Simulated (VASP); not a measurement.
# NiO (Pm-3m) in VASP: single point with r2SCAN

Aim: the single point of NiO with r2SCAN.

Program: VASP 6.6.1. These are calculated values, not measurements. Logs are shortened: lines on timing, memory, paths and dates and some standing lists are left out, and cuts for length are marked.

### Step 1. The cell of the first run

It takes space group Pm-3m (No. 221, cubic). The conventional cell has a = 2.650 Å, b = 2.650 Å, c = 2.650 Å, α = 90.00°, β = 90.00°, γ = 90.00°. Within 3.0 Å of Ni (site symmetry m-3m) lie 8 O at 2.29 Å and 6 Ni at 2.65 Å. O (site symmetry m-3m) has 8 Ni at 2.29 Å and 6 O at 2.65 Å within 3.0 Å.

### Step 2. Single point, r2SCAN, collinear spin, ferromagnetic start

POSCAR

```
NiO
1.0
    2.6497852425      0.0000000000      0.0000000000
    0.0000000000      2.6497852425      0.0000000000
    0.0000000000      0.0000000000      2.6497852425
Ni O
1 1
Direct
    0.0000000000      0.0000000000      0.0000000000
    0.5000000000      0.5000000000      0.5000000000
```

INCAR.step1

```
SYSTEM = NiO
PREC     = Accurate       ! precision mode
ENCUT    = 660            ! plane-wave cutoff, eV
ISMEAR   = 0              ! smearing method
SIGMA    = 0.1            ! smearing width, eV
LREAL    = .False.        ! projectors in reciprocal space
LASPH    = .True.         ! aspherical terms in the spheres
NELM     = 200            ! most SCF steps
ISPIN    = 2              ! spin polarisation
MAGMOM   = 2 0            ! initial moments
LMAXMIX  = 4              ! l up to which the mixer works
NBANDS   = 19             ! bands
GGA      = PE             ! functional
ALGO     = Normal         ! electronic algorithm
EDIFF    = 1E-5           ! SCF threshold, eV
LWAVE    = .True.         ! write WAVECAR
LCHARG   = .False.        ! write CHGCAR
GGA_COMPAT= .False.
```

INCAR.step2

```
SYSTEM = NiO
PREC     = Accurate       ! precision mode
ENCUT    = 660            ! plane-wave cutoff, eV
EDIFF    = 1E-6           ! SCF threshold, eV
ISMEAR   = 0              ! smearing method
SIGMA    = 0.1            ! smearing width, eV
LREAL    = .False.        ! projectors in reciprocal space
LASPH    = .True.         ! aspherical terms in the spheres
NELM     = 200            ! most SCF steps
ALGO     = Normal         ! electronic algorithm
ISIF     = 2              ! what is computed and relaxed
LWAVE    = .False.        ! write WAVECAR
LCHARG   = .True.         ! write CHGCAR
ISPIN    = 2              ! spin polarisation
MAGMOM   = 2 0            ! initial moments
LORBIT   = 11             ! projections on sites
LMAXMIX  = 4              ! l up to which the mixer works
METAGGA  = R2SCAN         ! meta-GGA
LMIXTAU  = .True.       
LELF     = .True.         ! ELF
LVHAR    = .True.       
NBANDS   = 19             ! bands
ISTART   = 1            
GGA_COMPAT= .False.
```

KPOINTS

```
regular mesh
0
Gamma
  6 6 6
  0 0 0
```

Potentials or basis: VASP PAW PBE potentials, release 64 (Ni, O).

Command:

```
cat potpaw_PBE.64/Ni/POTCAR potpaw_PBE.64/O/POTCAR > POTCAR
cp INCAR.step1 INCAR
mpirun -np 1 vasp_std > vasp.out
cp INCAR.step2 INCAR
mpirun -np 1 vasp_std > vasp.out
```

OUTCAR:

```text
SYSTEM = NiO
   PREC = Accurate
   ENCUT = 660
   EDIFF = 1E-6
   ISMEAR = 0
   LREAL = .False.
   LASPH = .True.
   NELM = 200
   ISIF = 2
   ISPIN = 2
   LORBIT = 11
   METAGGA = R2SCAN
   ISTART = 1

 ion  position               nearest neighbor table
   1  0.000  0.000  0.000-   2 2.29   2 2.29   2 2.29   2 2.29   2 2.29   2 2.29   2 2.29   2 2.29

   2  0.500  0.500  0.500-   1 2.29   1 2.29   1 2.29   1 2.29   1 2.29   1 2.29   1 2.29   1 2.29

  LATTYP: Found a simple cubic cell.
 ALAT       =     2.6497852425

  Lattice vectors:

 A1 = (   2.6497852425,   0.0000000000,   0.0000000000)
 A2 = (   0.0000000000,   2.6497852425,   0.0000000000)
 A3 = (   0.0000000000,   0.0000000000,   2.6497852425)

Analysis of symmetry for initial positions (statically):
=====================================================================
 Subroutine PRICEL returns:
 Original cell was already a primitive cell.

 Routine SETGRP: Setting up the symmetry group for a
 simple cubic supercell.

 Subroutine GETGRP returns: Found 48 space group operations
 (whereof 48 operations were pure point group operations)
 out of a pool of 48 trial point group operations.

The static configuration has the point symmetry O_h .

Analysis of symmetry for dynamics (positions and initial velocities):
=====================================================================
 Subroutine PRICEL returns:
 Original cell was already a primitive cell.

 Routine SETGRP: Setting up the symmetry group for a
 simple cubic supercell.

 Subroutine GETGRP returns: Found 48 space group operations
 (whereof 48 operations were pure point group operations)
 out of a pool of 48 trial point group operations.

The dynamic configuration has the point symmetry O_h .

Analysis of structural, dynamic, and magnetic symmetry:
=====================================================================
 Subroutine PRICEL returns:
 Original cell was already a primitive cell.

 Routine SETGRP: Setting up the symmetry group for a
 simple cubic supercell.

 Subroutine GETGRP returns: Found 48 space group operations
 (whereof 48 operations were pure point group operations)
 out of a pool of 48 trial point group operations.

The overall configuration has the point symmetry O_h .

 Subroutine INISYM returns: Found 48 space group operations
 (whereof 48 operations are pure point group operations),
 and found     1 'primitive' translations

[... 111 lines left out ...]
  Fermi-wavevector in a.u.,A,eV,Ry     =   1.556817  2.941957 32.976144  2.423678
  Thomas-Fermi vector in A             =   2.660557
   LORBIT       =     11    0 simple, 1 ext, 2 COOP (PROOUT), +10 PAW based schemes
   METAGGA = R2SCAN    functional components
   LHFCALC =     F    Hartree Fock is set to
   AEXX    =    0.0000 exact exchange contribution
   IVDW    =     0    specifies the selected vdW correction
   LEPSILON=     F    determine dielectric tensor
   LRPA    =     F    only Hartree local field effects (RPA)
 spin polarized calculation
 Gauss-broadening in eV      SIGMA  =   0.10
  energy-cutoff  :      660.00
  volume of cell :       18.61
 maximum number of plane-waves:       739
 NGX is ok and might be reduce to    24

 number of electron      15.9999992 magnetization       1.9999994

 Free energy of the ion-electron system (eV)
  ---------------------------------------------------
  ext. energy  EPLUGINS =         0.00000000
  ---------------------------------------------------
  free energy    TOTEN  =       -18.38711755 eV

  energy without entropy =      -18.37495935  energy(sigma->0) =      -18.38103845

 E-fermi :   7.2632     XC(G=0): -13.3944

 val. band max:        7.2617794111   @ k =   0.5000   0.1667   0.1667
 cond. band min:       7.3455291161   @ k =   0.0000   0.0000   0.0000
 fundamental gap:      0.0837497050
 Fermi energy:         7.2631591558

 spin component 1

 k-point     1 :       0.0000    0.0000    0.0000
  band No.  band energies     occupation
      1     -13.7789      1.00000
      2       3.3752      1.00000
      3       3.3752      1.00000
      4       4.3919      1.00000
      5       4.3919      1.00000
      6       4.3919      1.00000
[... 416 lines left out ...]
      5       5.5584      1.00000
      6       5.5584      1.00000
[... 11 lines left out ...]
     18      50.7682      0.00000
     19      51.8017      0.00000
 Fermi energy:         7.2631591558

 spin component 2

 k-point     1 :       0.0000    0.0000    0.0000
  band No.  band energies     occupation
      1     -12.8900      1.00000
      2       4.2003      1.00000
      3       4.2004      1.00000
      4       5.5433      1.00000
      5       5.5433      1.00000
      6       5.5433      1.00000
[... 417 lines left out ...]
      6       6.6434      1.00000
[... 11 lines left out ...]
     18      52.2719      0.00000
     19      52.2765      0.00000

------------------------ aborting loop because EDIFF is reached ----------------------------------------

  FORCE on cell =-STRESS in cart. coord.  units (eV):
  Direction    XX          YY          ZZ          XY          YZ          ZX
  --------------------------------------------------------------------------------------
  -------------------------------------------------------------------------------------
  Total       -1.5397367     -1.5397367     -1.5397367      0.0000000     -0.0000000     -0.0000000
  in kB     -132.5943460   -132.5943460   -132.5943460      0.0000000     -0.0000000     -0.0000000
  external PRESSURE =    -132.5943460 kB  Pullay stress =       0.0000000 kB

 VOLUME and BASIS-vectors are now :
 -----------------------------------------------------------------------------
  energy-cutoff  :      660.00
  volume of cell :       18.61
      direct lattice vectors                 reciprocal lattice vectors
     2.649785243  0.000000000  0.000000000     0.377389074  0.000000000  0.000000000
     0.000000000  2.649785243  0.000000000     0.000000000  0.377389074  0.000000000
     0.000000000  0.000000000  2.649785243     0.000000000  0.000000000  0.377389074

 POSITION                                       TOTAL-FORCE (eV/Angst)
 -----------------------------------------------------------------------------------
      0.00000      0.00000      0.00000         0.000000      0.000000      0.000000
      1.32489      1.32489      1.32489         0.000000      0.000000      0.000000
 -----------------------------------------------------------------------------------
    total drift:                                0.000000      0.000000     -0.000000

  FREE ENERGIE OF THE ION-ELECTRON SYSTEM (eV)
  ---------------------------------------------------
  free  energy   TOTEN  =       -18.3871175533 eV

  energy  without entropy=      -18.3749593477  energy(sigma->0) =      -18.38103845

 total charge

# of ion       s       p       d       tot
------------------------------------------
    1        0.288   0.317   8.220   8.825
    2        1.585   3.331   0.000   4.916
--------------------------------------------------
tot          1.873   3.649   8.220  13.742

 magnetization (x)

# of ion       s       p       d       tot
------------------------------------------
    1       -0.012  -0.008   1.506   1.486
    2        0.013   0.474   0.000   0.487
--------------------------------------------------
tot          0.001   0.466   1.506   1.973
```

Wall time 73 s (1 thread of Intel Xeon (Emerald Rapids), shared host); peak memory 0.16 GiB.

Results:

```
Free energy                                           : -18.3871 eV
Pressure                                              : -13.3 GPa
Band gap on the k mesh                                : zero (filled and empty bands overlap)
Net moment                                            : 2.00 μB per cell
Site moments                                          : Ni +1.49; O +0.49 μB
Valence electrons inside the program's atomic spheres : Ni 8.82; O 4.92
```

Caveat: the k points lie up to 0.40 Å⁻¹ apart, too coarse for converged energies and pressures of a metal; the PAW data sets were made with another functional, which shifts forces and pressure a little; a cell with one magnetic atom can't hold antiferromagnetic order, which such compounds often take; semilocal functionals often make such compounds metallic where correlation or magnetic order opens a gap, which also shifts bond lengths. With open d or f shells a metallic result of r2SCAN can be an artefact of self-interaction; +U or a hybrid may open a gap.

The gap in the log of VASP goes by the Fermi energy; the results here count the filled bands.